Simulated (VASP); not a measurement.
Crystal: SiB.

```
Si B
1.0
     1.43690   -2.00726    0.00000
     1.43690    2.00726    0.00000
     0.00000    0.00000    4.04855
Si B
1 1
Direct
  0.00000 0.00000 0.00000
  0.50000 0.50000 0.50000
```

The cell was generated, and may not be a known phase.

```yaml
Program: VASP 6.6.1
Task: relaxation of cell and atoms
Functional: PBE
Potentials_or_basis: VASP PAW PBE potentials, release 64 (Si, B)
Cutoff: 500 eV
k_mesh: 8 × 8 × 5
Occupations: gaussian, width 0.2 eV
Spin: no spin polarisation
```

At the start: pressure -9.8 GPa; volume 11.68 Å³/atom.

Q: Where does the relaxation end?

A: Over 15 steps the energy falls by 492.0 meV/atom and the volume is 10.67 Å³/atom (-8.6 %); space group Cmmm (No. 65, to 0.1 Å) before and after.

The path:
```tsv
step	energy change (eV)	largest force (eV/Å)	pressure (GPa)	volume (Å³)
1	0.0000	0.0000	-9.80	23.35
2	-0.2913	0.0000	-1.43	20.96
3	-0.3777	0.0000	6.22	19.87
4	-0.3926	0.0000	29.18	17.71
5	-0.4375	0.0000	14.66	18.91
6	-0.5840	0.0000	15.97	18.77
7	-0.6848	0.0000	31.11	18.28
8	-0.7096	0.0000	24.04	18.50
9	-0.7163	0.0000	27.05	18.41
10	-0.9259	0.0000	11.03	20.03
11	-0.9790	0.0000	0.37	21.45
12	-0.9798	0.0000	1.23	21.32
13	-0.9799	0.0000	1.70	21.25
14	-0.9831	0.0000	0.97	21.30
15	-0.9840	0.0000	0.41	21.34
```

Final structure:
```
CELL_PARAMETERS angstrom
1.55436 -2.34368 0.00000
1.55436 2.34368 0.00000
0.00000 0.00000 2.92945
ATOMIC_POSITIONS crystal
Si 0.00000 0.00000 0.00000
B 0.50000 0.50000 0.50000
```

Caveat: a cell axis changed by over 15 % at a fixed basis, so the end point is rough; an odd number of electrons without spin polarisation forces a metal; a magnetic or distorted state may lie lower.

The PBE cell relaxation behind this (2 atoms in its input) took 2.3 min of wall time on one MPI rank of Intel Xeon (Emerald Rapids). Launch command: `mpirun -np 1 vasp_std > vasp.out`. The host was shared with other jobs.
